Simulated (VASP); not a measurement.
# BN (P6_3/mmc) in VASP: further runs, part 2 of 2

VASP 6.6.1. Earlier steps stand in the parts before.

### 3 Single point, LDA

This run uses another cell than the first one, of 8.64 Å³/atom.

INCAR reads:

```
SYSTEM = BN
  PREC = Accurate
  ENCUT = 600
  EDIFF = 1E-6
  ISMEAR = 0
  SIGMA = 0.1
  LREAL = .FALSE.
  LASPH = .TRUE.
  NELM = 120
  ALGO = Normal
  ISIF = 2
  LWAVE = .FALSE.
  LCHARG = .FALSE.
  NBANDS = 16
  GGA_COMPAT = .FALSE.
```

KPOINTS reads:

```
regular mesh
0
G
  9 9 6
  0 0 0
```

POSCAR reads:

```
BN
1.0
    2.4883179346      0.0000000000      0.0000000000
   -1.2441589673      2.1549465440      0.0000000000
    0.0000000000      0.0000000000      6.4459914369
B N
2 2
Direct
    0.3333333333      0.6666666667      0.0000000000
    0.6666666667      0.3333333333      0.5000000000
    0.3333333333      0.6666666667      0.5000000000
    0.6666666667      0.3333333333      1.0000000000
```

Potentials or basis: VASP PAW LDA potentials, release 64 (B, N).

Started as:

```bash
cat potpaw_LDA.64/B/POTCAR potpaw_LDA.64/N/POTCAR > POTCAR
mpirun -np 1 vasp_std > vasp.out
```

OUTCAR:

```text
SYSTEM = BN
   PREC = Accurate
   ENCUT = 600
   EDIFF = 1E-6
   ISMEAR = 0
   LREAL = .FALSE.
   LASPH = .TRUE.
   NELM = 120
   ISIF = 2

 ion  position               nearest neighbor table
   1  0.333  0.667  0.000-   4 1.44   4 1.44   4 1.44
   2  0.667  0.333  0.500-   3 1.44   3 1.44   3 1.44
   3  0.333  0.667  0.500-   2 1.44   2 1.44   2 1.44
   4  0.667  0.333  0.000-   1 1.44   1 1.44   1 1.44

  LATTYP: Found a hexagonal cell.
 ALAT       =     2.4883179346
 C/A-ratio  =     2.5905015381

  Lattice vectors:

 A1 = (   2.4883179346,   0.0000000000,   0.0000000000)
 A2 = (  -1.2441589673,   2.1549465440,   0.0000000000)
 A3 = (   0.0000000000,   0.0000000000,   6.4459914369)

Analysis of symmetry for initial positions (statically):
=====================================================================
 Subroutine PRICEL returns:
 Original cell was already a primitive cell.

 Routine SETGRP: Setting up the symmetry group for a
 hexagonal supercell.

 Subroutine GETGRP returns: Found 24 space group operations
 (whereof 12 operations were pure point group operations)
 out of a pool of 24 trial point group operations.

The static configuration has the point symmetry D_3h.
 The point group associated with its full space group is D_6h.

Analysis of symmetry for dynamics (positions and initial velocities):
=====================================================================
 Subroutine PRICEL returns:
 Original cell was already a primitive cell.

 Routine SETGRP: Setting up the symmetry group for a
 hexagonal supercell.

 Subroutine GETGRP returns: Found 24 space group operations
 (whereof 12 operations were pure point group operations)
 out of a pool of 24 trial point group operations.

The dynamic configuration has the point symmetry D_3h.
 The point group associated with its full space group is D_6h.

 Subroutine INISYM returns: Found 24 space group operations
 (whereof 12 operations are pure point group operations),
 and found     1 'primitive' translations

----------------------------------------------------------------------------------------

                                     Primitive cell

  volume of cell :      34.5646

  direct lattice vectors                    reciprocal lattice vectors
     2.488317935  0.000000000  0.000000000     0.401877906  0.232024317  0.000000000
    -1.244158967  2.154946544  0.000000000     0.000000000  0.464048634  0.000000000
     0.000000000  0.000000000  6.445991437     0.000000000  0.000000000  0.155135174

  length of vectors
     2.488317935  2.488317935  6.445991437     0.464048634  0.464048634  0.155135174

  position of ions in fractional coordinates (direct lattice)
     0.333333333  0.666666667  0.000000000
     0.666666667  0.333333333  0.500000000
     0.333333333  0.666666667  0.500000000
     0.666666667  0.333333333  0.000000000

  ion indices of the primitive-cell ions
   primitive index   ion index
                 1           1
                 2           2
                 3           3
                 4           4

----------------------------------------------------------------------------------------

 KPOINTS: regular mesh

Automatic generation of k-mesh.
 Grid dimensions read from file:
 generate k-points for:    9    9    6

 Generating k-lattice:

  Cartesian coordinates                     Fractional coordinates (reciprocal lattice)
     0.044653101  0.025780480  0.000000000     0.111111111 -0.000000000  0.000000000
     0.000000000  0.051560959  0.000000000     0.000000000  0.111111111  0.000000000
     0.000000000  0.000000000  0.025855862     0.000000000  0.000000000  0.166666667

  Length of vectors
     0.051560959  0.051560959  0.025855862

  Shift w.r.t. Gamma in fractional coordinates (k-lattice)
     0.000000000  0.000000000  0.000000000

 Subroutine IBZKPT returns following result:
 ===========================================

 Found     48 irreducible k-points:

 Following reciprocal coordinates:
            Coordinates               Weight
  0.000000  0.000000  0.000000      1.000000
  0.111111  0.000000  0.000000      6.000000
  0.222222  0.000000  0.000000      6.000000
  0.333333  0.000000  0.000000      6.000000
  0.444444  0.000000  0.000000      6.000000
  0.111111  0.111111  0.000000      6.000000
[... 16 lines left out ...]
  0.333333  0.222222  0.166667     24.000000
  0.333333  0.333333  0.166667      4.000000
 [... further k-points ...]
   k-points           NKPTS =     48   k-points in BZ     NKDIM =     48   number of bands    NBANDS=     16
   number of dos      NEDOS =    301   number of ions     NIONS =      4
   total plane-waves  NPLWV =  21600
   dimension x,y,z NGX =    20 NGY =   20 NGZ =   54
   dimension x,y,z NGXF=    40 NGYF=   40 NGZF=  108
   ions per type =               2   2
   NGX,Y,Z   is equivalent  to a cutoff of  13.36, 13.36, 13.93 a.u.
   NGXF,Y,Z  is equivalent  to a cutoff of  26.72, 26.72, 27.85 a.u.
 SYSTEM =  BN
   PREC   = accura    normal or accurate (medium, high low for compatibility)
   ISTART =      0    job   : 0-new  1-cont  2-samecut
   ICHARG =      2    charge: 1-file 2-atom 10-const
   ISPIN  =      1    spin polarized calculation?
   LNONCOLLINEAR =      F non collinear calculations
   LSORBIT =      F    spin-orbit coupling
   LASPH  =      T    aspherical Exc in radial PAW
   ENCUT  =  600.0 eV  44.10 Ry    6.64 a.u.   4.97  4.97 12.87*2*pi/ulx,y,z
   NELM   =    120;   NELMIN=  2; NELMDL= -5     # of ELM steps
   EDIFF  = 0.1E-05   stopping-criterion for ELM
   LREAL  =      F    real-space projection
   EDIFFG = 0.1E-04   stopping-criterion for IOM
   NSW    =      0    number of steps for IOM
   IBRION =     -1    ionic relax: 0-MD 1-quasi-New 2-CG
   NFREE  =      0    steps in history (QN), initial steepest desc. (CG)
   ISIF   =      2    stress and relaxation
   ISYM   =      2    0-nonsym 1-usesym 2-fastsym
   POTIM  = 0.5000    time-step for ionic-motion
   TEBEG  =    0.0;   TEEND  =   0.0 temperature during run
   PSTRESS=    0.0 pullay stress
   NELECT =      16.0000    total number of electrons
   NUPDOWN=      -1.0000    fix difference up-down
   EMIN   =  10.00;   EMAX   =-10.00  energy-range for DOS
   EFERMI =   0.00;   METHOD = LEGACY
   ISMEAR =     0;   SIGMA  =   0.10  broadening in eV -4-tet -1-fermi 0-gaus
   EFERMI_NEDOS =   21; number of points for ismear=-14 and -15
   IALGO  =     38    algorithm
   IMIX   =      4    mixing-type and parameters
     AMIX     =   0.40;   BMIX     =  1.00
     AMIX_MAG =   1.60;   BMIX_MAG =  1.00
  volume/ion in A,a.u.               =       8.64        58.31
  Fermi-wavevector in a.u.,A,eV,Ry     =   1.266400  2.393148 21.820591  1.603768
  Thomas-Fermi vector in A             =   2.399602
   LORBIT       =      0    0 simple, 1 ext, 2 COOP (PROOUT), +10 PAW based schemes
   GGA     = CA    functional components
   LHFCALC =     F    Hartree Fock is set to
   AEXX    =    0.0000 exact exchange contribution
   IVDW    =     0    specifies the selected vdW correction
   LEPSILON=     F    determine dielectric tensor
   LRPA    =     F    only Hartree local field effects (RPA)
 non-spin polarized calculation
 Gauss-broadening in eV      SIGMA  =   0.10
  energy-cutoff  :      600.00
  volume of cell :       34.56
 maximum number of plane-waves:      1191
 NGX is ok and might be reduce to    20

 number of electron      16.0000000 magnetization

 Free energy of the ion-electron system (eV)
  ---------------------------------------------------
  ext. energy  EPLUGINS =         0.00000000
  ---------------------------------------------------
  free energy    TOTEN  =       -38.58494521 eV

  energy without entropy =      -38.58494521  energy(sigma->0) =      -38.58494521

 E-fermi :   2.9499     XC(G=0): -10.7461

 val. band max:        2.4766586090   @ k =   0.3333   0.3333   0.5000
 cond. band min:       6.6812364404   @ k =   0.4444   0.1111   0.0000
 fundamental gap:      4.2045778315
 Fermi energy:         2.9498593371

 k-point     1 :       0.0000    0.0000    0.0000
  band No.  band energies     occupation
      1     -15.2582      2.00000
      2     -14.8682      2.00000
      3      -4.0847      2.00000
      4      -1.5547      2.00000
      5       1.1583      2.00000
      6       1.1583      2.00000
[... 8 lines left out ...]
     15      15.2819      0.00000
     16      15.5754      0.00000
[... 420 lines left out ...]
  band No.  band energies     occupation
      1     -11.2765      2.00000
      2     -11.2765      2.00000
      3      -5.6684      2.00000
      4      -5.4884      2.00000
      5      -4.5906      2.00000
      6      -4.5906      2.00000
[... 8 lines left out ...]
     15      19.6330      0.00000
     16      20.4183      0.00000

 [... further k-points ...]
[... 5 lines left out ...]
  --------------------------------------------------------------------------------------
  -------------------------------------------------------------------------------------
  Total        0.1880250      0.1880250     -0.0115578     -0.0000000     -0.0000000      0.0000000
  in kB        8.7155338      8.7155338     -0.5357400     -0.0000000     -0.0000000      0.0000000
  external PRESSURE =       5.6317759 kB  Pullay stress =       0.0000000 kB

 VOLUME and BASIS-vectors are now :
 -----------------------------------------------------------------------------
  energy-cutoff  :      600.00
  volume of cell :       34.56
      direct lattice vectors                 reciprocal lattice vectors
     2.488317935  0.000000000  0.000000000     0.401877906  0.232024317  0.000000000
    -1.244158967  2.154946544  0.000000000     0.000000000  0.464048634  0.000000000
     0.000000000  0.000000000  6.445991437     0.000000000  0.000000000  0.155135174

 POSITION                                       TOTAL-FORCE (eV/Angst)
 -----------------------------------------------------------------------------------
     -0.00000      1.43663      0.00000        -0.000000     -0.000000      0.000000
      1.24416      0.71832      3.22300        -0.000000      0.000000      0.000000
     -0.00000      1.43663      3.22300        -0.000000      0.000000      0.000000
      1.24416      0.71832      0.00000         0.000000      0.000000      0.000000
 -----------------------------------------------------------------------------------
    total drift:                               -0.000000      0.000000      0.000000

  FREE ENERGIE OF THE ION-ELECTRON SYSTEM (eV)
  ---------------------------------------------------
  free  energy   TOTEN  =       -38.5849452115 eV

  energy  without entropy=      -38.5849452115  energy(sigma->0) =      -38.58494521
```

OSZICAR:

```text
N       E                     dE             d eps       ncg     rms          rms(c)
DAV:   1     0.505955043306E+02    0.50596E+02   -0.86775E+03  1536   0.103E+03
DAV:   2    -0.394145409729E+02   -0.90010E+02   -0.81917E+02  2056   0.227E+02
DAV:   3    -0.426292199769E+02   -0.32147E+01   -0.32025E+01  2000   0.412E+01
DAV:   4    -0.426457398613E+02   -0.16520E-01   -0.16518E-01  1880   0.344E+00
DAV:   5    -0.426458787620E+02   -0.13890E-03   -0.13890E-03  1984   0.295E-01    0.112E+01
DAV:   6    -0.390717174616E+02    0.35742E+01   -0.57383E+00  1872   0.182E+01    0.484E+00
DAV:   7    -0.387054462226E+02    0.36627E+00   -0.49432E-01  2104   0.500E+00    0.299E+00
DAV:   8    -0.385903859519E+02    0.11506E+00   -0.27199E-01  1960   0.353E+00    0.468E-01
DAV:   9    -0.385849641722E+02    0.54218E-02   -0.15822E-02  1816   0.989E-01    0.186E-01
DAV:  10    -0.385849320917E+02    0.32080E-04   -0.66513E-04  2024   0.201E-01    0.247E-02
DAV:  11    -0.385849452040E+02   -0.13112E-04   -0.23320E-05  1872   0.396E-02    0.181E-02
DAV:  12    -0.385849452115E+02   -0.75568E-08   -0.54099E-06  1848   0.169E-02
   1 F= -.38584945E+02 E0= -.38584945E+02  d E =-.965675E-13
```

Wall time 26 s (1 thread of Intel Xeon 8481C, shared host); peak memory 0.15 GiB.

What came out:

| Quantity | Value |
| --- | --- |
| Free energy | -38.5849 eV |
| Pressure | 0.6 GPa |
| Band gap on the k mesh | 4.20 eV (least direct gap 4.46 eV) |

A k mesh can miss the band edges.
